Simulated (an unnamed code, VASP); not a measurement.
## Two plane-wave programs on As

```
As
1.0
     1.87991    1.08537    3.32883
    -1.87991    1.08537    3.32883
     0.00000   -2.17073    3.32883
As
2
Direct
  0.23055 0.23055 0.23055
  0.76945 0.76945 0.76945
```

Alike in both runs: functional LDA; k mesh 15 × 15 × 15; occupations gaussian, width 0.1 eV; no spin polarisation.

The unnamed code relaxed the structure, and its values are those at the end. VASP's run is a single point on that final structure, the one shown.

|  | VASP | unnamed code |
| --- | --- | --- |
| version | VASP 6.6.1 | unnamed code |
| potentials or method | VASP PAW LDA potentials, release 64 (As), cutoff 520 eV | scalar-relativistic, plane waves, PAW |
| valence electrons in the cell | 10 | 30 |

The unnamed code gave:

| Quantity | Value |
| --- | --- |
| gap on the k mesh at the Fermi level (eV) | none |
| pressure (GPa) | 0.0 |
| rms of the force components (eV/Å) | 0.000 |

Question: What did VASP give for the same quantities?

Answer: gap on the k mesh at the Fermi level (eV): none; pressure (GPa): 0.4; rms of the force components (eV/Å): 0.037.

LDA's correlation is that of Perdew and Zunger in VASP and of Perdew and Wang (1992) in the unnamed code. A gap of «none» marks a metal or a gap that the smearing closes. VASP's potentials hold 10 valence electrons a cell and the unnamed code's 30, so a difference there can come from the potentials and not from the codes.

How long it took:

|  | unnamed code | VASP |
| --- | --- | --- |
| wall time | 55 s | not given |
| run on | 2 threads | 1 core |
| processor | Intel Xeon Platinum 8488C (Sapphire Rapids) | AMD EPYC 9R45 (Zen 5) |
| launch command | `dft run input.yaml --threads 2 --pin off --max-ram 5120MiB --backend cpu --events-out ev --progress --plain --runs-dir out` | `mpirun -np 1 vasp_std > vasp.out` |

Each time is that of a single run on a host shared with other jobs, which can slow it. The unnamed code's time covers its whole relaxation, of 8 steps. The unnamed code was a development build. These times show the scale of the cost.
